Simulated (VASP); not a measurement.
# Zn24O25 (a cell with a defect) in VASP: further runs

Zn24O25 (a cell with a defect) is run at these levels: PBE; tasks: single point.

Program: VASP 6.6.1. These are calculated values, not measurements. Logs are shortened: lines on timing, memory, paths and dates and some standing lists are left out, and cuts for length are marked.

## 1. The cell of the first run

The cell holds a defect, 49 atoms: a = 8.428 Å, b = 8.428 Å, c = 8.428 Å, α = 84.74°, β = 84.74°, γ = 84.74°.

## 2. Single point, PBE (with an interstitial atom, then relaxed in part)

Contents of INCAR:

```
PREC = Accurate ; ENCUT = 520
EDIFF = 1E-6 ; ISMEAR = 0
SIGMA = 0.01 ; LREAL = Auto
LASPH = True ; NELM = 80
ALGO = Normal ; ISIF = 2
LWAVE = False ; LCHARG = False
GGA = PE ; NBANDS = 249
LUSENCCL = False
```

Contents of KPOINTS:

```
Automatic mesh
0
Gamma
  2 2 2
  0.5 0.5 0.5
```

Contents of POSCAR:

```
Zn24O25
1.0
   -3.2793907958      5.6800714764      5.2932332175
   -3.2793907959     -5.6800714763      5.2932332175
    6.5587815918     -0.0000000001      5.2932332175
Zn O
24 25
Direct
    0.3342999604      0.6689683614      0.4943958672
    0.6689683614      0.4943958672      0.3342999604
   -0.0006817564      0.8346330269      0.6604810921
    0.1678916215      0.5165958225      0.8276634395
    0.5165958225      0.8276634395      0.1678916215
    0.1676138558      0.0029786869      0.3276335955
    0.4943958672      0.3342999604      0.6689683614
    0.8346330269      0.6604810921     -0.0006817564
    0.8276634395      0.1678916215      0.5165958225
    0.3276335955      0.1676138558      0.0029786869
    0.6604810921     -0.0006817564      0.8346330269
    0.0029786869      0.3276335955      0.1676138558
    0.3291123728      0.5044118266      0.1663804845
    0.6583157041      0.3392622294      0.0005934389
    0.0005934389      0.6583157041      0.3392622294
    0.1663804845      0.3291123728      0.5044118266
    0.4973144712      0.6722029649      0.8305944103
    0.1654136089      0.8453082107      0.0027065805
    0.5044118266      0.1663804845      0.3291123728
    0.8305944103      0.4973144712      0.6722029649
    0.8453082107      0.0027065805      0.1654136089
    0.3392622294      0.0005934389      0.6583157041
    0.6722029649      0.8305944103      0.4973144712
    0.0027065805      0.1654136089      0.8453082107
    0.4636854016      0.7931152148      0.6198363658
    0.7931152148      0.6198363658      0.4636854016
    0.1346755504      0.9560145168      0.7731761522
    0.2888718050      0.6414175908      0.9615699794
    0.6414175908      0.9615699794      0.2888718050
    0.2977553111      0.1279961762      0.4545940927
    0.6198363658      0.4636854016      0.7931152148
    0.9560145168      0.7731761522      0.1346755504
    0.9615699794      0.2888718050      0.6414175908
    0.4545940927      0.2977553111      0.1279961762
    0.7731761522      0.1346755504      0.9560145168
    0.1279961762      0.4545940927      0.2977553111
    0.4646508314      0.6239124980      0.2915826877
    0.7938345296      0.4538573891      0.1271697104
    0.1271697104      0.7938345296      0.4538573891
    0.2915826877      0.4646508314      0.6239124980
    0.6299129684      0.7891592821      0.9569314690
    0.3171807587      0.9563976763      0.1342317453
    0.6239124980      0.2915826877      0.4646508314
    0.9569314690      0.6299129684      0.7891592821
    0.9563976763      0.1342317453      0.3171807587
    0.4538573891      0.1271697104      0.7938345296
    0.7891592821      0.9569314690      0.6299129684
    0.1342317453      0.3171807587      0.9563976763
    0.0463048657      0.0463048657      0.0463048657
```

Potentials or basis: VASP PAW PBE potentials, release 64 (Zn, O).

Command:

```console
$ cat potpaw_PBE.64/Zn/POTCAR potpaw_PBE.64/O/POTCAR > POTCAR
$ mpirun -np 1 vasp_std > vasp.out
```

OUTCAR:

```text
PREC = Accurate
   ENCUT = 520
   EDIFF = 1E-6
   ISMEAR = 0
   LREAL = Auto
   LASPH = True
   NELM = 80
   ISIF = 2
   GGA = PE

 ion  position               nearest neighbor table
   1  0.334  0.669  0.494-  37 1.99  39 1.99  40 2.00  25 2.01
   2  0.669  0.494  0.334-  43 1.99  38 1.99  37 2.00  26 2.01
   3  0.999  0.835  0.660-  27 1.96  47 1.99  44 1.99  39 2.00
   4  0.168  0.517  0.828-  48 1.94  44 1.98  40 1.99  28 2.01
   5  0.517  0.828  0.168-  42 1.94  41 1.98  37 1.99  29 2.01
   6  0.168  0.003  0.328-  42 2.01  45 2.01  39 2.01  30 2.02
[... 9 lines left out ...]
  16  0.166  0.329  0.504-  36 1.99  30 1.99  40 2.01  33 2.02
  17  0.497  0.672  0.831-  31 1.99  41 1.99  25 2.00  28 2.01
[... 29 lines left out ...]
  47  0.789  0.957  0.630-   9 1.98   3 1.99  23 1.99  11 1.99
  48  0.134  0.317  0.956-   4 1.94  10 2.01  12 2.01  24 2.10
  49  0.046  0.046  0.046-  24 1.94  21 1.94  18 1.94

  LATTYP: Found a trigonal (rhomboedric) cell.
 ALAT       =     8.4282817860
 COS(alpha) =     0.0916368598

  Lattice vectors:

 A1 = (  -3.2793907958,   5.6800714764,   5.2932332175)
 A2 = (  -3.2793907959,  -5.6800714763,   5.2932332175)
 A3 = (   6.5587815918,  -0.0000000001,   5.2932332175)

Analysis of symmetry for initial positions (statically):
=====================================================================
 Subroutine PRICEL returns:
 Original cell was already a primitive cell.

 Routine SETGRP: Setting up the symmetry group for a
 trigonal (rhombohedral) supercell.

 Subroutine GETGRP returns: Found  3 space group operations
 (whereof  3 operations were pure point group operations)
 out of a pool of 12 trial point group operations.

The static configuration has the point symmetry C_3 .

Analysis of symmetry for dynamics (positions and initial velocities):
=====================================================================
 Subroutine PRICEL returns:
 Original cell was already a primitive cell.

 Routine SETGRP: Setting up the symmetry group for a
 trigonal (rhombohedral) supercell.

 Subroutine GETGRP returns: Found  3 space group operations
 (whereof  3 operations were pure point group operations)
 out of a pool of 12 trial point group operations.

The dynamic configuration has the point symmetry C_3 .

 Subroutine INISYM returns: Found  3 space group operations
 (whereof  3 operations are pure point group operations),
 and found     1 'primitive' translations
[... 176 lines left out ...]
   PSTRESS=    0.0 pullay stress
   NELECT =     438.0000    total number of electrons
   NUPDOWN=      -1.0000    fix difference up-down
   EMIN   =  10.00;   EMAX   =-10.00  energy-range for DOS
   EFERMI =   0.00;   METHOD = LEGACY
   ISMEAR =     0;   SIGMA  =   0.01  broadening in eV -4-tet -1-fermi 0-gaus
   EFERMI_NEDOS =   21; number of points for ismear=-14 and -15
   IALGO  =     38    algorithm
   IMIX   =      4    mixing-type and parameters
     AMIX     =   0.40;   BMIX     =  1.00
     AMIX_MAG =   1.60;   BMIX_MAG =  1.00
  volume/ion in A,a.u.               =      12.07        81.47
  Fermi-wavevector in a.u.,A,eV,Ry     =   1.481016  2.798715 29.843137  2.193409
  Thomas-Fermi vector in A             =   2.594979
   LORBIT       =      0    0 simple, 1 ext, 2 COOP (PROOUT), +10 PAW based schemes
   GGA     = PE    functional components
   LHFCALC =     F    Hartree Fock is set to
   AEXX    =    0.0000 exact exchange contribution
   IVDW    =     0    specifies the selected vdW correction
   LEPSILON=     F    determine dielectric tensor
   LRPA    =     F    only Hartree local field effects (RPA)
 non-spin polarized calculation
 Gauss-broadening in eV      SIGMA  =   0.01
  energy-cutoff  :      520.00
  volume of cell :      591.59
 maximum number of plane-waves:     15929
 NGX is ok and might be reduce to    64

 number of electron     438.0000066 magnetization

 Free energy of the ion-electron system (eV)
  ---------------------------------------------------
  ext. energy  EPLUGINS =         0.00000000
  ---------------------------------------------------
  free energy    TOTEN  =      -216.12905596 eV

  energy without entropy =     -216.12905162  energy(sigma->0) =     -216.12905379

 E-fermi :   1.0250     XC(G=0): -10.8144

 val. band max:        0.9974859469   @ k =  -0.2500   0.2500   0.2500
 cond. band min:       1.0525366192   @ k =  -0.2500   0.2500   0.2500
 fundamental gap:      0.0550506723
 Fermi energy:         1.0250112818

 k-point     1 :       0.2500    0.2500    0.2500
  band No.  band energies     occupation
      1     -17.0345      2.00000
      2     -16.6799      2.00000
      3     -16.5792      2.00000
      4     -16.4744      2.00000
      5     -16.4390      2.00000
      6     -16.4282      2.00000
[... 223 lines left out ...]
    230       6.4458      0.00000
    231       6.6651      0.00000

 k-point     2 :      -0.2500    0.2500    0.2500
  band No.  band energies     occupation
      1     -17.0254      2.00000
      2     -16.7000      2.00000
      3     -16.5715      2.00000
      4     -16.5315      2.00000
      5     -16.4444      2.00000
      6     -16.3922      2.00000
[... 223 lines left out ...]
    230       6.8457      0.00000
    231       6.8722      0.00000
 [bands above 231 left out]

------------------------ aborting loop because EDIFF is reached ----------------------------------------

  FORCE on cell =-STRESS in cart. coord.  units (eV):
  Direction    XX          YY          ZZ          XY          YZ          ZX
  --------------------------------------------------------------------------------------
  -------------------------------------------------------------------------------------
  Total        8.1883746      8.1883746      8.0906475     -0.0000001      0.0000000      0.0000000
  in kB       22.1762970     22.1762970     21.9116261     -0.0000002      0.0000000      0.0000000
  external PRESSURE =      22.0880734 kB  Pullay stress =       0.0000000 kB

 VOLUME and BASIS-vectors are now :
 -----------------------------------------------------------------------------
  energy-cutoff  :      520.00
  volume of cell :      591.59
      direct lattice vectors                 reciprocal lattice vectors
    -3.279390796  5.680071476  5.293233218    -0.050822448  0.088027061  0.062973483
    -3.279390796 -5.680071476  5.293233218    -0.050822448 -0.088027061  0.062973483
     6.558781592 -0.000000000  5.293233218     0.101644895 -0.000000000  0.062973483

 POSITION                                       TOTAL-FORCE (eV/Angst)
 -----------------------------------------------------------------------------------
     -0.04747     -1.90094      7.92749        -0.002772      0.002018     -0.005460
     -1.62253      0.99158      7.92749         0.003134      0.001391     -0.005460
     -1.68229      0.93542     13.20361        -0.001215      0.000748     -0.013528
      3.18376     -1.98066      8.00417        -0.021316      0.000208      0.014194
     -3.30719     -1.76689      8.00417         0.010838      0.018356      0.014194
      1.58944      0.93514      2.63723        -0.006698     -0.006262     -0.006926
[... 41 lines left out ...]
      4.79245     -1.03916      7.45187         0.005914      0.004809     -0.013559
      0.00000     -0.00000      0.73531         0.000000      0.000000      0.076251
 -----------------------------------------------------------------------------------
    total drift:                                0.000004     -0.000002      0.024204

  FREE ENERGIE OF THE ION-ELECTRON SYSTEM (eV)
  ---------------------------------------------------
  free  energy   TOTEN  =      -216.1290559564 eV

  energy  without entropy=     -216.1290516202  energy(sigma->0) =     -216.12905379
```

OSZICAR:

```text
N       E                     dE             d eps       ncg     rms          rms(c)
DAV:   1     0.650578591573E+04    0.65058E+04   -0.18996E+05   996   0.255E+03
DAV:   2     0.136497126491E+04   -0.51408E+04   -0.49709E+04   996   0.719E+02
DAV:   3    -0.558124981366E+02   -0.14208E+04   -0.13584E+04  1037   0.291E+02
[... 12 lines left out ...]
DAV:  16    -0.216129060816E+03    0.15775E-03   -0.48460E-04  1248   0.134E-01    0.361E-02
DAV:  17    -0.216129054801E+03    0.60152E-05   -0.34012E-04  1248   0.809E-02    0.195E-02
DAV:  18    -0.216129055002E+03   -0.20121E-06   -0.66480E-05  1200   0.550E-02    0.101E-02
DAV:  19    -0.216129056099E+03   -0.10975E-05   -0.82656E-06  1288   0.273E-02    0.948E-03
DAV:  20    -0.216129055956E+03    0.14280E-06   -0.60884E-06  1032   0.833E-03
   1 F= -.21612906E+03 E0= -.21612905E+03  d E =-.433621E-05
```

It took 2.8 min on 1 × NVIDIA H100 80GB with 1 thread of AMD EPYC 7R13 (Zen 3), shared host; peak memory 1.6 GiB.

What came out:

```yaml
Free_energy: -216.1291 eV
Pressure: 2.2 GPa
Largest_force: 0.076 eV/Å
Band_gap_on_the_k_mesh: 0.06 eV
```

Forces in eV/Å, atoms in the order of the input:
```
Zn  -0.003  0.002 -0.005
Zn   0.003  0.001 -0.005
Zn  -0.001  0.001 -0.014
Zn  -0.021  0.000  0.014
Zn   0.011  0.018  0.014
Zn  -0.007 -0.006 -0.007
Zn   0.000 -0.003 -0.005
Zn   0.001  0.001 -0.014
Zn   0.010 -0.019  0.014
Zn   0.009 -0.003 -0.007
Zn   0.000 -0.001 -0.014
Zn  -0.002  0.009 -0.007
Zn  -0.004 -0.009 -0.003
Zn   0.006 -0.011  0.011
Zn   0.006  0.011  0.011
Zn   0.010  0.002 -0.003
Zn   0.009 -0.012 -0.007
Zn   0.002  0.046 -0.007
Zn  -0.006  0.008 -0.003
Zn   0.006  0.013 -0.007
Zn   0.039 -0.025 -0.007
Zn  -0.012  0.000  0.011
Zn  -0.014 -0.002 -0.007
Zn  -0.041 -0.021 -0.007
O    0.005  0.006 -0.001
O    0.003 -0.007 -0.001
O    0.027 -0.019  0.022
O   -0.001  0.027 -0.002
O    0.024 -0.013 -0.002
O    0.002  0.000 -0.016
O   -0.007  0.001 -0.001
O   -0.030 -0.014  0.022
O   -0.023 -0.014 -0.002
O   -0.001  0.001 -0.016
O    0.003  0.033  0.022
O   -0.001 -0.001 -0.016
O   -0.003  0.000  0.005
O   -0.005  0.008  0.001
O   -0.004 -0.008  0.001
O    0.002 -0.003  0.005
O   -0.003  0.005 -0.003
O    0.001 -0.008 -0.014
O    0.001  0.003  0.005
O   -0.002 -0.005 -0.003
O   -0.007  0.003 -0.014
O    0.009  0.001  0.001
O    0.006  0.001 -0.003
O    0.006  0.005 -0.014
O    0.000  0.000  0.076
```

Levels at points of the mesh, in eV from the valence-band top:
```tsv
k point	band 217	band 218	band 219	band 220	band 221	band 222
(0.25, 0.25, 0.25)	-0.17	-0.04	-0.03	0.07	1.99	3.85
```

Caveat: the cell differs from its parent crystal (with an interstitial atom, then relaxed in part).

## 3. Single point, PBE (with an interstitial atom, then relaxed in part)

Contents of INCAR:

```
SYSTEM = Zn24O25
  PREC = Accurate
  ENCUT = 520
  EDIFF = 1E-6
  ISMEAR = 0
  SIGMA = 0.01
  LREAL = Auto
  LASPH = .TRUE.
  NELM = 100
  ALGO = Normal
  ISIF = 2
  LWAVE = .FALSE.
  LCHARG = .FALSE.
  GGA = PE
  NELECT = 440.0
  NBANDS = 249
  LUSENCCL = .FALSE.
```

KPOINTS is that of step 2.

Contents of POSCAR:

```
Zn24O25
1.0
   -3.2793907958      5.6800714764      5.2932332175
   -3.2793907959     -5.6800714763      5.2932332175
    6.5587815918     -0.0000000001      5.2932332175
Zn O
24 25
Direct
    0.3323863523      0.6699988300      0.4876872554
    0.6699988300      0.4876872554      0.3323863523
   -0.0018015527      0.8392131536      0.6556362198
    0.1697892877      0.5274419246      0.8230885411
    0.5274419246      0.8230885411      0.1697892877
    0.1634241025      0.0067015759      0.3160120424
    0.4876872554      0.3323863523      0.6699988300
    0.8392131536      0.6556362198     -0.0018015527
    0.8230885411      0.1697892877      0.5274419246
    0.3160120424      0.1634241025      0.0067015759
    0.6556362198     -0.0018015527      0.8392131536
    0.0067015759      0.3160120424      0.1634241025
    0.3269734645      0.5024977309      0.1601178907
    0.6582380166      0.3321503356     -0.0009009232
   -0.0009009232      0.6582380166      0.3321503356
    0.1601178907      0.3269734645      0.5024977309
    0.4976487778      0.6717529430      0.8296166578
    0.1647276529      0.8535447938      0.0059970630
    0.5024977309      0.1601178907      0.3269734645
    0.8296166578      0.4976487778      0.6717529430
    0.8535447938      0.0059970630      0.1647276529
    0.3321503356     -0.0009009232      0.6582380166
    0.6717529430      0.8296166578      0.4976487778
    0.0059970630      0.1647276529      0.8535447938
    0.4614233158      0.7915909308      0.6180220547
    0.7915909308      0.6180220547      0.4614233158
    0.1292171885      0.9552627042      0.7740148035
    0.2931015848      0.6467309303      0.9607147208
    0.6467309303      0.9607147208      0.2931015848
    0.2958632667      0.1280903804      0.4544582938
    0.6180220547      0.4614233158      0.7915909308
    0.9552627042      0.7740148035      0.1292171885
    0.9607147208      0.2931015848      0.6467309303
    0.4544582938      0.2958632667      0.1280903804
    0.7740148035      0.1292171885      0.9552627042
    0.1280903804      0.4544582938      0.2958632667
    0.4668695178      0.6186937228      0.2897191319
    0.7945128152      0.4487604786      0.1251118534
    0.1251118534      0.7945128152      0.4487604786
    0.2897191319      0.4668695178      0.6186937228
    0.6336081407      0.7836570776      0.9552705047
    0.3344048287      0.9538975247      0.1416024161
    0.6186937228      0.2897191319      0.4668695178
    0.9552705047      0.6336081407      0.7836570776
    0.9538975247      0.1416024161      0.3344048287
    0.4487604786      0.1251118534      0.7945128152
    0.7836570776      0.9552705047      0.6336081407
    0.1416024161      0.3344048287      0.9538975247
    0.0653841221      0.0653841221      0.0653841221
```

Potentials or basis: VASP PAW PBE potentials, release 64 (Zn, O).

Command:

```console
$ cat potpaw_PBE.64/Zn/POTCAR potpaw_PBE.64/O/POTCAR > POTCAR
$ mpirun -np 1 vasp_std > vasp.out
```

Wall time 2.7 min (1 × NVIDIA H100 80GB with 1 thread of AMD EPYC 7R13 (Zen 3), shared host); peak memory 1.6 GiB.

The run converged. Its results:

```
Free energy   : -213.6321 eV
Largest force : 0.067 eV/Å
```

Forces in eV/Å, atoms in the order of the input:
```
Zn  -0.003 -0.004  0.005
Zn  -0.002  0.004  0.005
Zn  -0.004 -0.002 -0.026
Zn  -0.033 -0.013  0.017
Zn   0.005  0.036  0.017
Zn   0.003  0.000  0.008
Zn   0.005 -0.001  0.005
Zn   0.001  0.004 -0.026
Zn   0.028 -0.022  0.017
Zn  -0.001  0.003  0.008
Zn   0.004 -0.003 -0.026
Zn  -0.002 -0.002  0.008
Zn  -0.011 -0.010  0.013
Zn  -0.007 -0.023  0.013
Zn   0.023  0.006  0.013
Zn   0.014 -0.004  0.013
Zn  -0.002 -0.003 -0.003
Zn   0.000  0.044  0.012
Zn  -0.003  0.014  0.013
Zn   0.003  0.000 -0.003
Zn   0.038 -0.022  0.012
Zn  -0.016  0.017  0.013
Zn  -0.001  0.003 -0.003
Zn  -0.038 -0.022  0.012
O    0.001 -0.001 -0.002
O   -0.001  0.000 -0.002
O    0.028 -0.017  0.014
O    0.007 -0.002 -0.008
O   -0.006 -0.005 -0.008
O   -0.004  0.003 -0.024
O    0.001  0.001 -0.002
O   -0.028 -0.015  0.014
O   -0.002  0.007 -0.008
O   -0.001 -0.005 -0.024
O    0.001  0.032  0.014
O    0.004  0.002 -0.024
O   -0.002  0.002 -0.015
O   -0.004  0.014 -0.001
O   -0.010 -0.011 -0.001
O   -0.001 -0.002 -0.015
O   -0.007  0.016 -0.002
O    0.001 -0.014 -0.024
O    0.002  0.001 -0.015
O   -0.011 -0.014 -0.002
O   -0.012  0.006 -0.024
O    0.014 -0.003 -0.001
O    0.018 -0.002 -0.002
O    0.011  0.008 -0.024
O    0.000  0.000  0.067
```

Levels at points of the mesh, in eV from the Fermi level:
```
           k point  band 216  band 217  band 218  band 219  band 220  band 221  band 222  band 223  band 224  band 225
(0.25, 0.25, 0.25)     -0.79     -0.77     -0.29     -0.24     -0.12      1.31      3.17      3.20      3.28      3.98
```

Caveat: the cell carries a net charge on a neutralising background, which shifts energy and pressure; the cell differs from its parent crystal (with an interstitial atom, then relaxed in part); the cell is charged against a uniform background, so pressure and absolute levels hang on convention.

[end of part 1 of 2]
